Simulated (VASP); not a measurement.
Set up this calculation in VASP 6.6.1, as the native input.

| Item | Value |
| --- | --- |
| Task | single point |
| Functional | PBE |
| Dispersion | D3(BJ) |
| Potentials or basis | VASP PAW PBE potentials, release 64 (W_sv, Se, Te) |
| Cutoff | 400 eV |
| k mesh | 12 × 12 × 1 |
| Occupations | gaussian, width 0.01 eV |
| Spin | no spin polarisation |
| Dipole correction | yes |
| Further INCAR settings | ALGO = Normal; EDIFF = 1e-06; NBANDS = 20; NELMDL = -8 |

The structure of TeWSe lies in POSCAR:

```
TeWSe
1.0
    3.1740000000      0.0000000000      0.0000000000
   -1.5870000000      2.7487646316      0.0000000000
    0.0000000000      0.0000000000     32.0000000000
W Se Te
1 1 1
Direct
    0.0000000000      0.0000000000      0.5036864663
    0.3333333333      0.6666666667      0.5587109832
    0.6666666667      0.3333333333      0.4379297332
```

These files were run (other wordings do the same):

INCAR

```
SYSTEM = TeWSe
PREC = Accurate
ENCUT = 400
EDIFF = 1E-6
ISMEAR = 0
SIGMA = 0.01
LREAL = .FALSE.
LASPH = .TRUE.
NELM = 120
ALGO = Normal
ISIF = 2
LWAVE = .FALSE.
LCHARG = .TRUE.
LDIPOL = .TRUE.
IDIPOL = 3
DIPOL = 0.5 0.5 0.500
GGA = PE
IVDW = 12
LELF = .TRUE.
LVHAR = .TRUE.
LVACPOTAV = .TRUE.
NBANDS = 20
GGA_COMPAT = .FALSE.
NELMDL = -8
```

KPOINTS

```
regular mesh
0
G
  12 12 1
  0 0 0
```

Potentials or basis: VASP PAW PBE potentials, release 64 (W_sv, Se, Te).

Run with:

```console
$ cat potpaw_PBE.64/W_sv/POTCAR potpaw_PBE.64/Se/POTCAR potpaw_PBE.64/Te/POTCAR > POTCAR
$ mpirun -np 1 vasp_std > vasp.out
```

It gave:

The largest force is 0.546 eV/Å and the band gap on the k mesh is 0.19 eV (least direct gap 0.70 eV). The dispersion energy per atom is -0.401 eV.

Caveat: spin-orbit coupling is left out, which moves the levels of the heavy elements.

Wall time 3.2 min on 1 thread of Intel Xeon 8481C (shared host), peak memory 0.38 GiB.
